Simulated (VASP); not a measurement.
# Ge3As2 (Imm2) in VASP: single point with PBE

Aim: the single point of Ge3As2 with PBE.

Program: VASP 6.6.1. These are calculated values, not measurements. Logs are shortened: lines on timing, memory, paths and dates and some standing lists are left out, and cuts for length are marked.

### 1 The cell of the first run

Symmetry: Imm2, No. 44, orthorhombic system. Conventional cell: a = 3.895 Å, b = 12.307 Å, c = 4.948 Å, α = 90.00°, β = 90.00°, γ = 90.00°. Within 3.4 Å of Ge (site symmetry m) lie 3 As at 2.55 to 2.58 Å and 2 Ge at 3.00 Å. Within 3.7 Å of Ge (site symmetry mm2) lie 4 As at 2.68 to 3.62 Å and 4 Ge at 3.00 Å. As (site symmetry m) has 4 Ge at 2.55 to 2.68 Å within 3.4 Å.

### 2 Single point, PBE (23.72 Å³/atom)

INCAR

```
SYSTEM = Ge3As2
PREC = Accurate ; ENCUT = 500
EDIFF = 1E-6 ; ISMEAR = 0
SIGMA = 0.1 ; LREAL = .FALSE.
LASPH = .TRUE. ; NELM = 120
ALGO = Normal ; ISIF = 2
LWAVE = .FALSE. ; LCHARG = .FALSE.
GGA = PE ; NBANDS = 34
GGA_COMPAT = .FALSE.
```

KPOINTS

```
regular mesh
0
G
  10 10 10
  0 0 0
```

POSCAR

```
Ge3As2
1.0
   -1.9472632906      6.1535940960      2.4741394193
    1.9472632906     -6.1535940960      2.4741394193
    1.9472632906      6.1535940960     -2.4741394193
Ge As
3 2
Direct
    0.3173982756      0.1698978961      0.1475003795
    0.0223975166      0.1698978961      0.8524996205
    0.8894914608      0.3894914608      0.5000000000
    0.6657271157      0.0103558860      0.6553712297
    0.3549846564      0.0103558860      0.3446287703
```

Potentials or basis: VASP PAW PBE potentials, release 64 (Ge_d, As).

The run is started by

```bash
$ cat potpaw_PBE.64/Ge_d/POTCAR potpaw_PBE.64/As/POTCAR > POTCAR
$ mpirun -np 1 vasp_std > vasp.out
```

OUTCAR:

```text
SYSTEM = Ge3As2
   PREC = Accurate
   ENCUT = 500
   EDIFF = 1E-6
   ISMEAR = 0
   LREAL = .FALSE.
   LASPH = .TRUE.
   NELM = 120
   ISIF = 2
   GGA = PE

 ion  position               nearest neighbor table
   1  0.317  0.170  0.148-   5 2.55   4 2.58   4 2.58
   2  0.022  0.170  0.852-   4 2.55   5 2.58   5 2.58
   3  0.889  0.389  0.500-   5 2.68   4 2.68
   4  0.666  0.010  0.655-   2 2.55   1 2.58   1 2.58   3 2.68
   5  0.355  0.010  0.345-   1 2.55   2 2.58   2 2.58   3 2.68

  LATTYP: Found a body centered orthorhombic cell.
 ALAT       =     3.8945265812
 B/A-ratio  =     1.2705726191
 C/A-ratio  =     3.1601243272

  Lattice vectors:

 A1 = (   1.9472632906,  -6.1535940960,  -2.4741394193)
 A2 = (  -1.9472632906,  -6.1535940960,   2.4741394193)
 A3 = (  -1.9472632906,   6.1535940960,  -2.4741394193)

Analysis of symmetry for initial positions (statically):
=====================================================================
 Subroutine PRICEL returns:
 Original cell was already a primitive cell.

 Routine SETGRP: Setting up the symmetry group for a
 body centered orthorhombic supercell.

 Subroutine GETGRP returns: Found  4 space group operations
 (whereof  4 operations were pure point group operations)
 out of a pool of  8 trial point group operations.

The static configuration has the point symmetry C_2v.

Analysis of symmetry for dynamics (positions and initial velocities):
=====================================================================
 Subroutine PRICEL returns:
 Original cell was already a primitive cell.

 Routine SETGRP: Setting up the symmetry group for a
 body centered orthorhombic supercell.

 Subroutine GETGRP returns: Found  4 space group operations
 (whereof  4 operations were pure point group operations)
 out of a pool of  8 trial point group operations.

The dynamic configuration has the point symmetry C_2v.

 Subroutine INISYM returns: Found  4 space group operations
 (whereof  4 operations are pure point group operations),
 and found     1 'primitive' translations

----------------------------------------------------------------------------------------

                                     Primitive cell

  volume of cell :     118.5872

  direct lattice vectors                    reciprocal lattice vectors
    -1.947263291  6.153594096  2.474139419     0.000000000  0.081253328  0.202090471
     1.947263291 -6.153594096  2.474139419     0.256770619  0.000000000  0.202090471
     1.947263291  6.153594096 -2.474139419     0.256770619  0.081253328  0.000000000

  length of vectors
     6.912302112  6.912302112  6.912302112     0.217813364  0.326759405  0.269319984

  position of ions in fractional coordinates (direct lattice)
     0.317398276  0.169897896  0.147500380
     0.022397517  0.169897896  0.852499620
     0.889491461  0.389491461  0.500000000
     0.665727116  0.010355886  0.655371230
     0.354984656  0.010355886  0.344628770

  ion indices of the primitive-cell ions
   primitive index   ion index
                 1           1
                 2           2
                 3           3
                 4           4
                 5           5

----------------------------------------------------------------------------------------

 KPOINTS: regular mesh

Automatic generation of k-mesh.
 Grid dimensions read from file:
 generate k-points for:   10   10   10

 Generating k-lattice:

  Cartesian coordinates                     Fractional coordinates (reciprocal lattice)
     0.000000000  0.008125333  0.020209047     0.100000000  0.000000000  0.000000000
     0.025677062  0.000000000  0.020209047    -0.000000000  0.100000000  0.000000000
     0.025677062  0.008125333  0.000000000    -0.000000000  0.000000000  0.100000000

  Length of vectors
     0.021781336  0.032675941  0.026931998

  Shift w.r.t. Gamma in fractional coordinates (k-lattice)
     0.000000000  0.000000000  0.000000000

 Subroutine IBZKPT returns following result:
 ===========================================

 Found    171 irreducible k-points:

 Following reciprocal coordinates:
            Coordinates               Weight
  0.000000  0.000000  0.000000      1.000000
  0.100000  0.000000 -0.000000      4.000000
  0.200000  0.000000 -0.000000      4.000000
  0.300000 -0.000000  0.000000      4.000000
  0.400000 -0.000000  0.000000      4.000000
  0.500000  0.000000 -0.000000      2.000000
[... 16 lines left out ...]
 -0.400000  0.200000 -0.000000      8.000000
 -0.300000  0.200000 -0.000000      8.000000
 [... further k-points ...]
   k-points           NKPTS =    171   k-points in BZ     NKDIM =    171   number of bands    NBANDS=     34
   number of dos      NEDOS =    301   number of ions     NIONS =      5
   total plane-waves  NPLWV = 125000
   dimension x,y,z NGX =    50 NGY =   50 NGZ =   50
   dimension x,y,z NGXF=   100 NGYF=  100 NGZF=  100
   ions per type =               3   2
   NGX,Y,Z   is equivalent  to a cutoff of  12.03, 12.03, 12.03 a.u.
   NGXF,Y,Z  is equivalent  to a cutoff of  24.05, 24.05, 24.05 a.u.
 SYSTEM =  Ge3As2
   PREC   = accura    normal or accurate (medium, high low for compatibility)
   ISTART =      0    job   : 0-new  1-cont  2-samecut
   ICHARG =      2    charge: 1-file 2-atom 10-const
   ISPIN  =      1    spin polarized calculation?
   LNONCOLLINEAR =      F non collinear calculations
   LSORBIT =      F    spin-orbit coupling
   LASPH  =      T    aspherical Exc in radial PAW
   ENCUT  =  500.0 eV  36.75 Ry    6.06 a.u.  12.60 12.60 12.60*2*pi/ulx,y,z
   NELM   =    120;   NELMIN=  2; NELMDL= -5     # of ELM steps
   EDIFF  = 0.1E-05   stopping-criterion for ELM
   LREAL  =      F    real-space projection
   EDIFFG = 0.1E-04   stopping-criterion for IOM
   NSW    =      0    number of steps for IOM
   IBRION =     -1    ionic relax: 0-MD 1-quasi-New 2-CG
   NFREE  =      0    steps in history (QN), initial steepest desc. (CG)
   ISIF   =      2    stress and relaxation
   ISYM   =      2    0-nonsym 1-usesym 2-fastsym
   POTIM  = 0.5000    time-step for ionic-motion
   TEBEG  =    0.0;   TEEND  =   0.0 temperature during run
   PSTRESS=    0.0 pullay stress
   NELECT =      52.0000    total number of electrons
   NUPDOWN=      -1.0000    fix difference up-down
   EMIN   =  10.00;   EMAX   =-10.00  energy-range for DOS
   EFERMI =   0.00;   METHOD = LEGACY
   ISMEAR =     0;   SIGMA  =   0.10  broadening in eV -4-tet -1-fermi 0-gaus
   EFERMI_NEDOS =   21; number of points for ismear=-14 and -15
   IALGO  =     38    algorithm
   IMIX   =      4    mixing-type and parameters
     AMIX     =   0.40;   BMIX     =  1.00
     AMIX_MAG =   1.60;   BMIX_MAG =  1.00
  volume/ion in A,a.u.               =      23.72       160.05
  Fermi-wavevector in a.u.,A,eV,Ry     =   1.243741  2.350330 21.046749  1.546892
  Thomas-Fermi vector in A             =   2.378039
   LORBIT       =      0    0 simple, 1 ext, 2 COOP (PROOUT), +10 PAW based schemes
   GGA     = PE    functional components
   LHFCALC =     F    Hartree Fock is set to
   AEXX    =    0.0000 exact exchange contribution
   IVDW    =     0    specifies the selected vdW correction
   LEPSILON=     F    determine dielectric tensor
   LRPA    =     F    only Hartree local field effects (RPA)
 non-spin polarized calculation
 Gauss-broadening in eV      SIGMA  =   0.10
  energy-cutoff  :      500.00
  volume of cell :      118.59
 maximum number of plane-waves:      3037
   NGX = 25   NGY = 25   NGZ = 25

 number of electron      51.9999996 magnetization

 Free energy of the ion-electron system (eV)
  ---------------------------------------------------
  ext. energy  EPLUGINS =         0.00000000
  ---------------------------------------------------
  free energy    TOTEN  =       -22.25370278 eV

  energy without entropy =      -22.24861939  energy(sigma->0) =      -22.25116108

 E-fermi :   4.4851     XC(G=0):  -9.7406

 val. band max:        4.4814019459   @ k =  -0.4000   0.4000   0.0000
 cond. band min:       4.4922391317   @ k =  -0.2000   0.3000   0.2000
 fundamental gap:      0.0108371858
 Fermi energy:         4.4850574633

 k-point     1 :       0.0000    0.0000    0.0000
  band No.  band energies     occupation
      1     -20.5121      2.00000
      2     -20.4995      2.00000
      3     -20.4984      2.00000
      4     -20.4775      2.00000
      5     -20.4670      2.00000
      6     -20.2178      2.00000
[... 26 lines left out ...]
     33       8.4792      0.00000
     34       9.0755      0.00000

 k-point     2 :       0.1000    0.0000   -0.0000
  band No.  band energies     occupation
      1     -20.5121      2.00000
      2     -20.4995      2.00000
      3     -20.4985      2.00000
      4     -20.4775      2.00000
      5     -20.4670      2.00000
      6     -20.2179      2.00000
[... 26 lines left out ...]
     33       8.5078      0.00000
     34       9.3035      0.00000

 k-point     3 :       0.2000    0.0000   -0.0000
  band No.  band energies     occupation
      1     -20.5121      2.00000
      2     -20.4995      2.00000
      3     -20.4985      2.00000
      4     -20.4776      2.00000
      5     -20.4669      2.00000
      6     -20.2181      2.00000
[... 26 lines left out ...]
     33       8.6936      0.00000
     34       9.2508      0.00000

 k-point     4 :       0.3000   -0.0000    0.0000
  band No.  band energies     occupation
      1     -20.5120      2.00000
      2     -20.4995      2.00000
      3     -20.4985      2.00000
      4     -20.4777      2.00000
      5     -20.4668      2.00000
      6     -20.2183      2.00000
[... 26 lines left out ...]
     33       8.8505      0.00000
     34       9.4999      0.00000

 k-point     5 :       0.4000   -0.0000    0.0000
  band No.  band energies     occupation
      1     -20.5119      2.00000
      2     -20.4995      2.00000
      3     -20.4986      2.00000
      4     -20.4778      2.00000
      5     -20.4668      2.00000
      6     -20.2185      2.00000
[... 621 lines left out ...]
 k-point    22 :       0.5000    0.2000    0.0000
  band No.  band energies     occupation
      1     -20.5095      2.00000
      2     -20.4998      2.00000
      3     -20.4986      2.00000
      4     -20.4779      2.00000
      5     -20.4668      2.00000
      6     -20.2176      2.00000
[... 26 lines left out ...]
     33       9.0634      0.00000
     34       9.6099      0.00000

 k-point    23 :      -0.4000    0.2000   -0.0000
  band No.  band energies     occupation
      1     -20.5096      2.00000
      2     -20.4998      2.00000
      3     -20.4986      2.00000
      4     -20.4779      2.00000
      5     -20.4669      2.00000
      6     -20.2175      2.00000
[... 26 lines left out ...]
     33       8.8973      0.00000
     34       9.6435      0.00000

 k-point    24 :      -0.3000    0.2000   -0.0000
  band No.  band energies     occupation
      1     -20.5096      2.00000
      2     -20.4998      2.00000
      3     -20.4986      2.00000
      4     -20.4778      2.00000
      5     -20.4670      2.00000
      6     -20.2172      2.00000
[... 26 lines left out ...]
     33       8.7750      0.00000
     34       9.4881      0.00000

 [... further k-points ...]
[... 5 lines left out ...]
  --------------------------------------------------------------------------------------
  -------------------------------------------------------------------------------------
  Total       -0.9018653     -0.9012997     -0.8702159      0.0000000      0.0000000      0.0000000
  in kB      -12.1846922    -12.1770504    -11.7570916      0.0000000      0.0000000      0.0000000
  external PRESSURE =     -12.0396114 kB  Pullay stress =       0.0000000 kB

 VOLUME and BASIS-vectors are now :
 -----------------------------------------------------------------------------
  energy-cutoff  :      500.00
  volume of cell :      118.59
      direct lattice vectors                 reciprocal lattice vectors
    -1.947263291  6.153594096  2.474139419     0.000000000  0.081253328  0.202090471
     1.947263291 -6.153594096  2.474139419     0.256770619  0.000000000  0.202090471
     1.947263291  6.153594096 -2.474139419     0.256770619  0.081253328  0.000000000

 POSITION                                       TOTAL-FORCE (eV/Angst)
 -----------------------------------------------------------------------------------
     -0.00000      1.81531      0.84070        -0.000000     -0.017621     -0.008429
      1.94726      4.33828     -1.63344         0.000000      0.017621     -0.008429
      0.00000      6.15359      1.92731         0.000000     -0.000000      0.001361
      0.00000      8.06578      0.05124         0.000000     -0.012312      0.007748
     -0.00000      4.24141      0.05124        -0.000000      0.012312      0.007748
 -----------------------------------------------------------------------------------
    total drift:                                0.000002      0.000001      0.000394

  FREE ENERGIE OF THE ION-ELECTRON SYSTEM (eV)
  ---------------------------------------------------
  free  energy   TOTEN  =       -22.2537027811 eV

  energy  without entropy=      -22.2486193851  energy(sigma->0) =      -22.25116108
```

It took 34 min on 1 thread of Intel Xeon 8259CL, shared host; peak memory 0.72 GiB.

What came out:

```yaml
Free_energy: -22.2537 eV
Pressure: -1.2 GPa
Largest_force: 0.020 eV/Å
Band_gap_on_the_k_mesh: zero (bands 26 and 27 overlap by 0.99 eV)
```

Forces on the atoms (eV/Å):
```
Ge   0.000 -0.018 -0.008
Ge   0.000  0.018 -0.008
Ge   0.000  0.000  0.001
As   0.000 -0.012  0.008
As   0.000  0.012  0.008
```
